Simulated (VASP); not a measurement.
The system is GaP.

```
CELL_PARAMETERS angstrom
0.00000 2.72525 2.72525
2.72525 0.00000 2.72525
2.72525 2.72525 0.00000
ATOMIC_POSITIONS crystal
Ga 0.00000 0.00000 0.00000
P 0.25000 0.25000 0.25000
```

* Program: VASP 6.6.1
* Task: relaxation of cell and atoms
* Functional: PBE
* Potentials or basis: VASP PAW PBE potentials, release 64 (Ga_d, P)
* Cutoff: 500 eV
* k mesh: 12 × 12 × 12
* Occupations: gaussian, width 0.02 eV
* Spin: no spin polarisation

At the start: pressure 2.5 GPa; volume 20.24 Å³/atom.

Q: How do energy, volume and symmetry change on relaxing?

A: Over 3 steps the energy falls by 4.6 meV/atom and the volume is 20.86 Å³/atom (+3.0 %); space group F-43m (No. 216, to 0.1 Å) before and after.

The path:
```
step  energy change (eV)  largest force (eV/Å)  pressure (GPa)  volume (Å³)
   1              0.0000                0.0000            2.47        40.48
   2             -0.0071                0.0000           -1.08        42.34
   3             -0.0093                0.0000            0.00        41.72
```

Final structure:
```cif
data_structure
_symmetry_space_group_name_H-M 'P 1'
_symmetry_Int_Tables_number 1
_cell_length_a 3.8929
_cell_length_b 3.8929
_cell_length_c 3.8929
_cell_angle_alpha 60.000
_cell_angle_beta 60.000
_cell_angle_gamma 60.000
_cell_volume 41.72
loop_
_atom_site_label
_atom_site_type_symbol
_atom_site_fract_x
_atom_site_fract_y
_atom_site_fract_z
_atom_site_occupancy
Ga1 Ga 0.00000 0.00000 0.00000 1
P1 P 0.25000 0.25000 0.25000 1
```

Run time: the PBE cell relaxation behind this (2 atoms in its input) took 56 s of wall time on one MPI rank of Intel Xeon 8259CL. Command: `mpirun -np 1 vasp_std > vasp.out`. The host was shared with other jobs, which can slow a run.
